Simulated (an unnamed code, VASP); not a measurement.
## Ir: VASP beside the unnamed code

File POSCAR:

```
Ir
1.0
    2.7926485630      0.0000000000      0.0000000000
   -1.3963242815      2.4185045994      0.0000000000
    0.0000000000      0.0000000000      4.3953556500
Ir
2
Direct
    0.6666666667      0.3333333333      0.7500000000
    0.3333333333      0.6666666667      0.2500000000
```

The input INCAR.step1:

```
SYSTEM = Ir
PREC = Accurate
ENCUT = 620
ISMEAR = 0
SIGMA = 0.15
LREAL = .False.
LASPH = .True.
NELM = 120
NBANDS = 24
GGA = PE
ALGO = Normal
EDIFF = 1E-5
LWAVE = .True.
LCHARG = .False.
GGA_COMPAT = .False.
```

INCAR.step2

```
SYSTEM = Ir
PREC = Accurate
ENCUT = 620
EDIFF = 1E-6
ISMEAR = 0
SIGMA = 0.15
LREAL = .False.
LASPH = .True.
NELM = 120
ALGO = Normal
ISIF = 2
LWAVE = .False.
LCHARG = .False.
METAGGA = R2SCAN
LMIXTAU = .True.
NBANDS = 24
ISTART = 1
GGA_COMPAT = .False.
```

The input KPOINTS:

```
regular mesh
0
Gamma
  18 18 12
  0 0 0
```

Input for the unnamed code:

```yaml
crystal:
  lattice:
    - [2.792648563, 0.0, 0.0]
    - [-1.3963242815, 2.4185045994, 0.0]
    - [0.0, 0.0, 4.39535565]
  atoms:
    - { symbol: Ir, position: [0.6666666667, 0.3333333333, 0.75] }
    - { symbol: Ir, position: [0.3333333333, 0.6666666667, 0.25] }
basis:
  ecutwfc: 500
kpoints:
  mp_grid: { grid: [18, 18, 12] }
hamiltonian:
  xc: r2scan
scf:
  occupations: { method: gaussian, width: 0.15 }
output:
  forces: true
  stress: true
  eigenvalues: true
```

Change from the starting cell: strain +0.015 along x and y, -0.015 along z, atoms carried along.

Alike in both runs: task single point; functional r2SCAN; k mesh 18 × 18 × 12; occupations gaussian, width 0.15 eV; no spin polarisation.

|  | VASP | unnamed code |
| --- | --- | --- |
| version | VASP 6.6.1 | unnamed code |
| potentials or method | VASP PAW PBE potentials, release 64 (Ir_sv_GW) | scalar-relativistic, plane waves, PAW |
| plane-wave cutoff (eV) | 620 | 500 |
| valence electrons in the cell | 34 | 34 |

```tsv
	VASP	unnamed code	unnamed code less VASP
gap on the k mesh at the Fermi level (eV)	none	none	-
pressure (GPa)	-13.8	-12.9	+0.88
traceless stress, the component that is largest in VASP (GPa)	6.05	6.08	+0.033
```

VASP's potentials were made for PBE, not for r2SCAN. A gap of «none» marks a metal or a gap that the smearing closes. The functional is the same, so the differences come from potentials, cutoffs and numerics.

Neither program's run includes spin-orbit coupling.

Time and hardware:

- unnamed code: 13 s of wall time on 1 thread of an Intel Xeon at 2.7 GHz, started by `dft run input.yaml --threads 1 --pin off --max-ram 2560MiB --backend cpu --events-out ev --progress --plain --runs-dir out`.

Each time is that of a single run on a host shared with other jobs, which can slow it. A time includes anything else that the run computed. The unnamed code was a development build. These times show the scale of the cost.
